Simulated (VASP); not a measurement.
Input of a VASP 6.6.1 run:

The input INCAR:

```
SYSTEM = Bi2Se3
PREC = Accurate
ENCUT = 520
EDIFF = 1E-6
ISMEAR = 0
SIGMA = 0.05
LREAL = .FALSE.
LASPH = .TRUE.
NELM = 100
ALGO = Normal
ISIF = 2
LWAVE = .FALSE.
LCHARG = .TRUE.
GGA = PE
LELF = .TRUE.
LVHAR = .TRUE.
NBANDS = 32
```

File KPOINTS:

```
regular mesh
0
G
  6 6 6
  0 0 0
```

File POSCAR:

```
Bi2Se3
1.0
    2.1983393135      1.2692117945     10.4340296434
   -2.1983393135      1.2692117945     10.4340296434
    0.0000000000     -2.5384235889     10.4340296434
Bi Se
2 3
Direct
    0.3955941725      0.3955941725      0.3955941725
    0.6044058275      0.6044058275      0.6044058275
    0.0000000000      0.0000000000      0.0000000000
    0.2210304535      0.2210304535      0.2210304535
    0.7789695465      0.7789695465      0.7789695465
```

Potentials or basis: VASP PAW PBE potentials, release 64 (Bi_d, Se).

Run with:

```bash
$ cat potpaw_PBE.64/Bi_d/POTCAR potpaw_PBE.64/Se/POTCAR > POTCAR
$ mpirun -np 1 vasp_std > vasp.out
```

Task: What does it give for the pressure?

Result: -4.2 GPa.

Task: Estimate the largest force.

Result: 0.537 eV/Å.

Task: What does it give for the band gap on the k mesh?

Result: 0.50 eV.

Stress tensor (GPa, compression positive):
```
-4.80  0.00  0.00
 0.00 -4.80  0.00
 0.00  0.00 -2.89
```

Caveat: the cell differs from its parent crystal (strain +0.050 along x and y, +0.000 along z); the cell stands under tension; spin-orbit coupling is left out, which moves the levels of the heavy elements. A k mesh can miss the band edges.

Cost: the PBE single point behind this (5 atoms in its input) took 10 min of wall time on one MPI rank of AMD EPYC 9R45 (Zen 5). The host was shared with other jobs, which can slow a run.
